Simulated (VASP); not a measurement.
Set up this calculation in VASP 6.6.1, as the native input.

| Item | Value |
| --- | --- |
| Task | single point |
| Functional | PBE |
| Potentials or basis | VASP PAW PBE potentials, release 64 (Fe) |
| Cutoff | 520 eV |
| k mesh | 4 × 4 × 1 |
| Occupations | fermi-dirac, width 0.1 eV |
| Spin | non-collinear spin, typed start, spin-orbit coupling |
| Starting moments | [[2.121, 0.0, 2.121]] μB |
| Dipole correction | no |
| Further INCAR settings | ALGO = Normal; EDIFF = 1e-06; NBANDS = 19; NELMDL = -8 |

The structure of Fe lies in POSCAR:

```
Fe
1.0
    2.5500000000      0.0000000000      0.0000000000
    0.0000000000      2.5500000000      0.0000000000
    0.0000000000      0.0000000000     12.0000000000
Fe
1
Direct
    0.0000000000      0.0000000000      0.5000000000
```

The input as run:

INCAR

```
SYSTEM = Fe
PREC = Accurate
ENCUT = 520
EDIFF = 1E-6
ISMEAR = -1
SIGMA = 0.1
LREAL = .False.
LASPH = .True.
NELM = 200
ALGO = Normal
ISIF = 2
LWAVE = .False.
LCHARG = .False.
LNONCOLLINEAR = .True.
MAGMOM = 2.121 0 2.121
LORBIT = 11
LSORBIT = .True.
GGA_COMPAT = .False.
LORBMOM = .True.
LMAXMIX = 4
GGA = PE
NBANDS = 19
NELMDL = -8
```

KPOINTS

```
Automatic mesh
0
Gamma
  4 4 1
  0 0 0
```

Potentials or basis: VASP PAW PBE potentials, release 64 (Fe).

Run with:

```sh
$ cat potpaw_PBE.64/Fe/POTCAR > POTCAR
$ mpirun -np 1 vasp_ncl > vasp.out
```

Results of the run:

```
Net moment                                            : 3.13 μB per cell
Valence electrons inside the program's atomic spheres : Fe 6.76
```

Caveat: the k points lie up to 0.62 Å⁻¹ apart; there is no dipole correction, which matters where the two faces differ.

Run time: 3.1 min on 1 thread of Intel(R) Xeon(R) Processor (Emerald Rapids), on a shared host, peak memory 0.33 GiB.
